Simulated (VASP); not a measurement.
# Al3InAs4 (P1) in VASP: notebook

The runs below take Al3InAs4 through single point, relaxation of volume and atoms at fixed shape, with PBEsol, HSE06.

Everything below comes from runs of VASP 6.6.1. Logs are shortened: lines on timing, memory, paths and dates and some standing lists are left out, and cuts for length are marked.

### 1 The cell of the first run

The typed cell holds 64 atoms: a = 11.543 Å, b = 11.543 Å, c = 11.543 Å, α = 90.00°, β = 90.00°, γ = 90.00°.

### 2 Single point, PBEsol

The input, INCAR:

```
SYSTEM = Al3InAs4
PREC     = Accurate       ! precision mode
ENCUT    = 520            ! plane-wave cutoff, eV
EDIFF    = 1E-6           ! SCF threshold, eV
ISMEAR   = -1             ! smearing method
SIGMA    = 0.05           ! smearing width, eV
LREAL    = Auto         
LASPH    = .TRUE.         ! aspherical terms in the spheres
NELM     = 80             ! most SCF steps
ALGO     = Normal         ! electronic algorithm
ISIF     = 2              ! what is computed and relaxed
LWAVE    = .FALSE.        ! write WAVECAR
LCHARG   = .TRUE.         ! write CHGCAR
GGA      = PS             ! functional
LELF     = .TRUE.         ! ELF
LVHAR    = .TRUE.       
ISYM     = 0            
NBANDS   = 206            ! bands
LUSENCCL = .FALSE.
```

The input, KPOINTS:

```
Automatic mesh
0
Gamma
  1 1 1
  0.25 0.25 0.25
```

The input, POSCAR:

```
Al3InAs4
1.0
   11.5432180251      0.0000000000      0.0000000000
    0.0000000000     11.5432180251      0.0000000000
    0.0000000000      0.0000000000     11.5432180251
Al As In
24 32 8
Direct
    0.0003470000      0.9958480000      0.9989860000
    0.9974770000      0.0003230000      0.4992980000
    0.0002800000      0.5038080000      0.9997390000
    0.9981250000      0.4971630000      0.4995330000
    0.4993370000      0.9930760000      0.9971660000
    0.5025320000      0.9999020000      0.5018040000
    0.5002000000      0.5051120000      0.9969640000
    0.5020640000      0.5004570000      0.5023740000
    0.2478990000      0.2500970000      0.5057020000
    0.2496190000      0.7501350000      0.9959990000
    0.7521970000      0.2501870000      0.4985450000
    0.7501240000      0.7504410000      0.0039920000
    0.7498370000      0.7503950000      0.4965840000
    0.2497880000      0.0005630000      0.7502430000
    0.2491080000      0.5004560000      0.7496650000
    0.7514000000      0.9966970000      0.2513590000
    0.7527280000      0.5049840000      0.2519810000
    0.9964230000      0.2497400000      0.2532870000
    0.0041190000      0.2493950000      0.7460760000
    0.9945350000      0.7496870000      0.2475790000
    0.0018300000      0.7499860000      0.7506890000
    0.4962080000      0.2498300000      0.7455340000
    0.5060030000      0.7501330000      0.2476260000
    0.4985800000      0.7496000000      0.7513620000
    0.1118990000      0.1259030000      0.1238890000
    0.1253220000      0.1219360000      0.6248790000
    0.1193340000      0.6336800000      0.1189090000
    0.1182540000      0.6174490000      0.6301690000
    0.6245900000      0.1092940000      0.1242860000
    0.6212480000      0.1325980000      0.6182630000
    0.6276880000      0.6237160000      0.1245450000
    0.6196230000      0.6335990000      0.6193540000
    0.3820300000      0.3813550000      0.1200270000
    0.3731430000      0.3776080000      0.6248200000
    0.3791220000      0.8667910000      0.1196260000
    0.3826870000      0.8831950000      0.6337840000
    0.8823590000      0.3848950000      0.1334480000
    0.8796900000      0.3678880000      0.6202860000
    0.8738150000      0.8758230000      0.1248440000
    0.8803810000      0.8673870000      0.6186240000
    0.3745120000      0.1259180000      0.3889000000
    0.3812990000      0.1177190000      0.8685570000
    0.3886390000      0.6278350000      0.3762710000
    0.3729980000      0.6251770000      0.8728230000
    0.8725000000      0.1238100000      0.3749400000
    0.8887420000      0.1261540000      0.8743630000
    0.8761990000      0.6256410000      0.3761960000
    0.8802080000      0.6341960000      0.8823290000
    0.1203550000      0.3681240000      0.3810140000
    0.1176950000      0.3825110000      0.8676890000
    0.1116490000      0.8724520000      0.3743420000
    0.1267950000      0.8756990000      0.8733720000
    0.6360880000      0.3848700000      0.3832390000
    0.6127960000      0.3741970000      0.8730640000
    0.6258320000      0.8760860000      0.3750730000
    0.6219090000      0.8661310000      0.8795730000
    0.2490880000      0.2507800000      0.9953500000
    0.2507680000      0.7517610000      0.5051560000
    0.7522430000      0.2515360000      0.0032560000
    0.2492490000      0.9996270000      0.2501300000
    0.2480900000      0.5039610000      0.2517630000
    0.7505590000      0.9995670000      0.7488510000
    0.7511860000      0.5033130000      0.7492570000
    0.5063610000      0.2508400000      0.2550030000
```

Potentials or basis: VASP PAW PBE potentials, release 64 (Al, As, In_d).

On the command line:

```console
$ cat potpaw_PBE.64/Al/POTCAR potpaw_PBE.64/As/POTCAR potpaw_PBE.64/In_d/POTCAR > POTCAR
$ mpirun -np 1 vasp_std > vasp.out
```

OUTCAR:

```text
SYSTEM = Al3InAs4
   PREC = Accurate
   ENCUT = 520
   EDIFF = 1E-6
   ISMEAR = -1
   LREAL = Auto
   LASPH = .TRUE.
   NELM = 80
   ISIF = 2
   GGA = PS
   ISYM = 0

 ion  position               nearest neighbor table
   1  0.000  0.996  0.999-  25 2.45  46 2.45  52 2.48  39 2.48
   2  0.997  0.000  0.499-  51 2.45  40 2.47  45 2.48  26 2.50
   3  0.000  0.504  1.000-  48 2.45  27 2.46  37 2.47  50 2.47
   4  0.998  0.497  0.500-  38 2.46  49 2.47  28 2.47  47 2.49
   5  0.499  0.993  0.997-  56 2.45  29 2.46  35 2.46  42 2.48
   6  0.503  1.000  0.502-  41 2.45  30 2.46  36 2.46  55 2.49
[... 56 lines left out ...]
  63  0.751  0.503  0.749-  54 2.61  32 2.61  48 2.62  38 2.62
  64  0.506  0.251  0.255-  33 2.60  41 2.60  29 2.61  53 2.61

IMPORTANT INFORMATION: All symmetrisations will be switched off!
NOSYMM: (Re-)initialisation of all symmetry stuff for point group C_1.

----------------------------------------------------------------------------------------

                                     Primitive cell

  volume of cell :    1538.0863

  direct lattice vectors                    reciprocal lattice vectors
    11.543218025  0.000000000  0.000000000     0.086630955  0.000000000  0.000000000
     0.000000000 11.543218025  0.000000000     0.000000000  0.086630955  0.000000000
     0.000000000  0.000000000 11.543218025     0.000000000  0.000000000  0.086630955

  length of vectors
    11.543218025 11.543218025 11.543218025     0.086630955  0.086630955  0.086630955

  position of ions in fractional coordinates (direct lattice)
     0.000347000  0.995848000  0.998986000
     0.997477000  0.000323000  0.499298000
     0.000280000  0.503808000  0.999739000
     0.998125000  0.497163000  0.499533000
     0.499337000  0.993076000  0.997166000
     0.502532000  0.999902000  0.501804000
[... 56 lines left out ...]
     0.751186000  0.503313000  0.749257000
     0.506361000  0.250840000  0.255003000

  ion indices of the primitive-cell ions
   primitive index   ion index
                 1           1
                 2           2
                 3           3
                 4           4
                 5           5
                 6           6
[... 56 lines left out ...]
                63          63
                64          64

----------------------------------------------------------------------------------------

 KPOINTS: Automatic mesh

Automatic generation of k-mesh.
 Grid dimensions read from file:
 generate k-points for:    1    1    1

 Generating k-lattice:

  Cartesian coordinates                     Fractional coordinates (reciprocal lattice)
     0.086630955  0.000000000  0.000000000     1.000000000  0.000000000  0.000000000
     0.000000000  0.086630955  0.000000000     0.000000000  1.000000000  0.000000000
     0.000000000  0.000000000  0.086630955     0.000000000  0.000000000  1.000000000

  Length of vectors
     0.086630955  0.086630955  0.086630955

  Shift w.r.t. Gamma in fractional coordinates (k-lattice)
     0.250000000  0.250000000  0.250000000

 Subroutine IBZKPT returns following result:
 ===========================================

 Found      4 irreducible k-points:

 Following reciprocal coordinates:
            Coordinates               Weight
  0.250000  0.250000  0.250000      2.000000
 -0.250000  0.250000  0.250000      2.000000
 -0.250000 -0.250000  0.250000      2.000000
  0.250000 -0.250000  0.250000      2.000000
   k-points           NKPTS =      4   k-points in BZ     NKDIM =      4   number of bands    NBANDS=    206
   number of dos      NEDOS =    301   number of ions     NIONS =     64
   total plane-waves  NPLWV = 729000
   dimension x,y,z NGX =    90 NGY =   90 NGZ =   90
   dimension x,y,z NGXF=   180 NGYF=  180 NGZF=  180
   ions per type =              24  32   8
   NGX,Y,Z   is equivalent  to a cutoff of  12.96, 12.96, 12.96 a.u.
   NGXF,Y,Z  is equivalent  to a cutoff of  25.92, 25.92, 25.92 a.u.
 SYSTEM =  Al3InAs4
   PREC   = accura    normal or accurate (medium, high low for compatibility)
   ISTART =      0    job   : 0-new  1-cont  2-samecut
   ICHARG =      2    charge: 1-file 2-atom 10-const
   ISPIN  =      1    spin polarized calculation?
   LNONCOLLINEAR =      F non collinear calculations
   LSORBIT =      F    spin-orbit coupling
   LASPH  =      T    aspherical Exc in radial PAW
   ENCUT  =  520.0 eV  38.22 Ry    6.18 a.u.  21.46 21.46 21.46*2*pi/ulx,y,z
   NELM   =     80;   NELMIN=  2; NELMDL= -5     # of ELM steps
   EDIFF  = 0.1E-05   stopping-criterion for ELM
   LREAL  =      T    real-space projection
   EDIFFG = 0.1E-04   stopping-criterion for IOM
   NSW    =      0    number of steps for IOM
   IBRION =     -1    ionic relax: 0-MD 1-quasi-New 2-CG
   NFREE  =      0    steps in history (QN), initial steepest desc. (CG)
   ISIF   =      2    stress and relaxation
   ISYM   =      0    0-nonsym 1-usesym 2-fastsym
   POTIM  = 0.5000    time-step for ionic-motion
   TEBEG  =    0.0;   TEEND  =   0.0 temperature during run
   PSTRESS=    0.0 pullay stress
   NELECT =     336.0000    total number of electrons
   NUPDOWN=      -1.0000    fix difference up-down
   EMIN   =  10.00;   EMAX   =-10.00  energy-range for DOS
   EFERMI =   0.00;   METHOD = LEGACY
   ISMEAR =    -1;   SIGMA  =   0.05  broadening in eV -4-tet -1-fermi 0-gaus
   EFERMI_NEDOS =   21; number of points for ismear=-14 and -15
   IALGO  =     38    algorithm
   IMIX   =      4    mixing-type and parameters
     AMIX     =   0.40;   BMIX     =  1.00
     AMIX_MAG =   1.60;   BMIX_MAG =  1.00
  volume/ion in A,a.u.               =      24.03       162.18
  Fermi-wavevector in a.u.,A,eV,Ry     =   0.985964  1.863202 13.226562  0.972125
  Thomas-Fermi vector in A             =   2.117310
   LORBIT       =      0    0 simple, 1 ext, 2 COOP (PROOUT), +10 PAW based schemes
   GGA     = PS    functional components
   LHFCALC =     F    Hartree Fock is set to
   AEXX    =    0.0000 exact exchange contribution
   IVDW    =     0    specifies the selected vdW correction
   LEPSILON=     F    determine dielectric tensor
   LRPA    =     F    only Hartree local field effects (RPA)
 non-spin polarized calculation
  energy-cutoff  :      520.00
  volume of cell :     1538.09
 maximum number of plane-waves:     41380
 NGX is ok and might be reduce to    90

 number of electron     335.9999966 magnetization

 Free energy of the ion-electron system (eV)
  ---------------------------------------------------
  ext. energy  EPLUGINS =         0.00000000
  ---------------------------------------------------
  free energy    TOTEN  =      -309.01866213 eV

  energy without entropy =     -309.01866205  energy(sigma->0) =     -309.01866209

 E-fermi :   4.7118     XC(G=0):  -9.2115

 val. band max:        3.8050474921   @ k =   0.2500   0.2500   0.2500
 cond. band min:       5.6281867349   @ k =  -0.2500   0.2500   0.2500
 fundamental gap:      1.8231392428
 Fermi energy:         4.7118301723

 k-point     1 :       0.2500    0.2500    0.2500
  band No.  band energies     occupation
      1     -10.2338      2.00000
      2     -10.2060      2.00000
      3     -10.1970      2.00000
      4     -10.1915      2.00000
      5     -10.1757      2.00000
      6     -10.1706      2.00000
[... 172 lines left out ...]
    179       6.4707      0.00000
    180       6.5188      0.00000

 k-point     2 :      -0.2500    0.2500    0.2500
  band No.  band energies     occupation
      1     -10.2338      2.00000
      2     -10.2059      2.00000
      3     -10.1969      2.00000
      4     -10.1918      2.00000
      5     -10.1755      2.00000
      6     -10.1708      2.00000
[... 172 lines left out ...]
    179       6.4578      0.00000
    180       6.5098      0.00000

 k-point     3 :      -0.2500   -0.2500    0.2500
  band No.  band energies     occupation
      1     -10.2338      2.00000
      2     -10.2059      2.00000
      3     -10.1972      2.00000
      4     -10.1913      2.00000
      5     -10.1756      2.00000
      6     -10.1711      2.00000
[... 172 lines left out ...]
    179       6.4626      0.00000
    180       6.5040      0.00000

 k-point     4 :       0.2500   -0.2500    0.2500
  band No.  band energies     occupation
      1     -10.2338      2.00000
      2     -10.2059      2.00000
      3     -10.1970      2.00000
      4     -10.1915      2.00000
      5     -10.1755      2.00000
      6     -10.1711      2.00000
[... 172 lines left out ...]
    179       6.4684      0.00000
    180       6.5134      0.00000
 [bands above 180 left out]

------------------------ aborting loop because EDIFF is reached ----------------------------------------

  FORCE on cell =-STRESS in cart. coord.  units (eV):
  Direction    XX          YY          ZZ          XY          YZ          ZX
  --------------------------------------------------------------------------------------
  -------------------------------------------------------------------------------------
  Total        2.1627908      2.2133516      2.1843614     -0.0150015     -0.0492180      0.0527847
  in kB        2.2529129      2.3055806      2.2753823     -0.0156267     -0.0512689      0.0549842
  external PRESSURE =       2.2779586 kB  Pullay stress =       0.0000000 kB

 VOLUME and BASIS-vectors are now :
 -----------------------------------------------------------------------------
  energy-cutoff  :      520.00
  volume of cell :     1538.09
      direct lattice vectors                 reciprocal lattice vectors
    11.543218025  0.000000000  0.000000000     0.086630955  0.000000000  0.000000000
     0.000000000 11.543218025  0.000000000     0.000000000  0.086630955  0.000000000
     0.000000000  0.000000000 11.543218025     0.000000000  0.000000000  0.086630955

 POSITION                                       TOTAL-FORCE (eV/Angst)
 -----------------------------------------------------------------------------------
      0.00401     11.49529     11.53151        -0.010953      0.006561      0.012519
     11.51409      0.00373      5.76351         0.017194      0.011934      0.012312
      0.00323      5.81557     11.54021         0.015317      0.001409      0.001571
     11.52157      5.73886      5.76622         0.004723      0.009535      0.014255
      5.76396     11.46329     11.51050        -0.005949     -0.001166      0.003834
      5.80084     11.54209      5.79243         0.013957      0.018077     -0.011222
[... 56 lines left out ...]
      8.67110      5.80985      8.64884        -0.010706     -0.006464      0.003908
      5.84504      2.89550      2.94356         0.003109      0.001636     -0.005668
 -----------------------------------------------------------------------------------
    total drift:                               -0.027928      0.013336      0.008839

  FREE ENERGIE OF THE ION-ELECTRON SYSTEM (eV)
  ---------------------------------------------------
  free  energy   TOTEN  =      -309.0186621259 eV

  energy  without entropy=     -309.0186620545  energy(sigma->0) =     -309.01866209
```

It took 3.4 min on 1 × NVIDIA H100 80GB with 1 thread of AMD EPYC 7R13 (Zen 3), shared host; peak memory 2.4 GiB.

Results:

- Free energy: -309.0187 eV
- Pressure: 0.2 GPa
- Largest force: 0.088 eV/Å
- Band gap on the k mesh: 1.82 eV

Forces in eV/Å, atoms in the order of the input:
```
Al  -0.011  0.007  0.013
Al   0.017  0.012  0.012
Al   0.015  0.001  0.002
Al   0.005  0.010  0.014
Al  -0.006 -0.001  0.004
Al   0.014  0.018 -0.011
Al   0.022  0.007  0.006
Al  -0.008  0.020  0.011
Al   0.017  0.021 -0.001
Al   0.019 -0.010  0.003
Al   0.020 -0.017  0.007
Al   0.006  0.017  0.011
Al   0.014 -0.008  0.004
Al   0.004  0.007 -0.001
Al   0.016  0.010  0.006
Al   0.002  0.023  0.001
Al   0.006  0.023  0.008
Al   0.014 -0.013  0.010
Al  -0.006  0.025  0.000
Al  -0.002 -0.003  0.007
Al   0.016  0.021 -0.002
Al  -0.012 -0.001  0.011
Al   0.003  0.022  0.017
Al   0.013 -0.016  0.017
As   0.015  0.034  0.045
As  -0.019 -0.026 -0.015
As   0.009  0.025  0.006
As   0.003 -0.001  0.029
As   0.044  0.028  0.044
As   0.010  0.027  0.007
As  -0.007 -0.017 -0.024
As   0.001  0.034  0.015
As   0.002  0.005 -0.006
As  -0.011 -0.009 -0.012
As   0.028  0.000  0.014
As  -0.062 -0.043 -0.046
As  -0.047 -0.032 -0.042
As   0.043 -0.015  0.014
As  -0.007 -0.008 -0.018
As   0.020  0.008  0.017
As  -0.029 -0.033  0.001
As   0.018  0.021  0.012
As  -0.001 -0.023 -0.024
As  -0.016  0.000 -0.015
As  -0.022  0.006 -0.011
As   0.002 -0.034 -0.029
As  -0.011 -0.008 -0.016
As  -0.048 -0.047 -0.043
As   0.012 -0.012  0.019
As   0.000  0.028 -0.002
As   0.027  0.042  0.045
As  -0.017 -0.012 -0.023
As  -0.044 -0.047 -0.049
As   0.021  0.042  0.051
As  -0.030 -0.009 -0.019
As   0.013 -0.005  0.019
In  -0.004 -0.027 -0.028
In  -0.027 -0.006 -0.016
In  -0.032  0.011  0.002
In  -0.018 -0.023 -0.007
In   0.013 -0.027 -0.021
In   0.005 -0.012 -0.024
In  -0.011 -0.006  0.004
In   0.003  0.002 -0.006
```

Caveat: the PAW data sets were made with another functional, which shifts forces and pressure a little; spin-orbit coupling is left out, which moves the levels of the heavy elements; a shifted mesh leaves out Γ, where band edges can lie. A k mesh can miss the band edges.

(Continued in part 2 of 3.)
